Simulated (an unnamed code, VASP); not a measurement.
# RbAsPd3 in VASP and in the unnamed code

INCAR

```
SYSTEM = RbAsPd3
  PREC = Accurate
  ENCUT = 600
  EDIFF = 1E-6
  ISMEAR = 0
  SIGMA = 0.1
  LREAL = .False.
  LASPH = .True.
  NELM = 100
  ALGO = Normal
  ISIF = 3
  LWAVE = .False.
  LCHARG = .False.
  GGA = PE
  IBRION = 2
  NSW = 90
  EDIFFG = -0.04
```

Contents of KPOINTS:

```
Automatic mesh
0
Gamma
  4 4 4
  0 0 0
```

POSCAR

```
RbAsPd3
1.0
    4.5590564600      0.0000000000      0.0000000000
    0.0000000000      4.5590564600      0.0000000000
    0.0000000000      0.0000000000      4.5590564600
Rb As Pd
1 1 3
Direct
    0.0000000000      0.0000000000      0.0000000000
    0.5000000000      0.5000000000      0.5000000000
    0.0000000000      0.5000000000      0.5000000000
    0.5000000000      0.0000000000      0.5000000000
    0.5000000000      0.5000000000      0.0000000000
```

Input for the unnamed code:

```yaml
crystal:
  lattice:
    - [4.55905646, 0.0, 0.0]
    - [0.0, 4.55905646, 0.0]
    - [0.0, 0.0, 4.55905646]
  atoms:
    - { symbol: Rb, position: [0.0, 0.0, 0.0] }
    - { symbol: As, position: [0.5, 0.5, 0.5] }
    - { symbol: Pd, position: [0.0, 0.5, 0.5] }
    - { symbol: Pd, position: [0.5, 0.0, 0.5] }
    - { symbol: Pd, position: [0.5, 0.5, 0.0] }
basis:
  ecutwfc: 420
kpoints:
  mp_grid: { grid: [4, 4, 4] }
hamiltonian:
  xc: pbe
scf:
  occupations: { method: gaussian, width: 0.1 }
  lower_state_search: "off"
output:
  forces: true
  stress: true
  eigenvalues: true
relax:
  adjacent_minimum: "off"
  f_tol: 0.04
  max_steps: 70
  cell: { stress_tol: 0.4 }
```

Change from the starting cell: species swapped into the KMgH3 type (Pm-3m, No. 221).

Alike in both runs: task relaxation of cell and atoms; functional PBE; k mesh 4 × 4 × 4; occupations gaussian, width 0.1 eV; no spin polarisation.

```csv
,VASP,unnamed code
version,VASP 6.6.1,unnamed code
potentials or method,"VASP PAW PBE potentials, release 64 (Rb_sv, As, Pd), cutoff 600 eV","scalar-relativistic, plane waves, PAW"
valence electrons in the cell,44,78
```

```csv
,VASP,unnamed code,unnamed code less VASP
"gap on the k mesh at the Fermi level, each at its own relaxed structure (eV)",none,none,-
relaxed volume (Å³/atom),23.10,23.02,-0.087
relaxed cell length with the largest relative difference (Å),4.870,4.864,-0.0061
```

A gap of «none» marks a metal or a gap that the smearing closes. VASP's potentials hold 44 valence electrons a cell and the unnamed code's 78, so a difference there can come from the potentials and not from the codes.

Noted on VASP's run: the volume moved by over 15 %.

Time and hardware:

|  | VASP | unnamed code |
| --- | --- | --- |
| wall time | not given | 17 s |
| run on | 1 core | 1 thread |
| processor | Intel Xeon 6975P-C (Granite Rapids) | Arm Neoverse V2 |
| launch command | `mpirun -np 1 vasp_std > vasp.out` | `dft run input.yaml --threads 1 --pin off --max-ram 2048MiB --backend cpu --events-out ev --progress --plain --runs-dir out` |

Each run was timed once on a host shared with other jobs, which can slow it. The unnamed code's time covers its whole relaxation, of 5 steps. The unnamed code was a development build. These times show the scale of the cost.
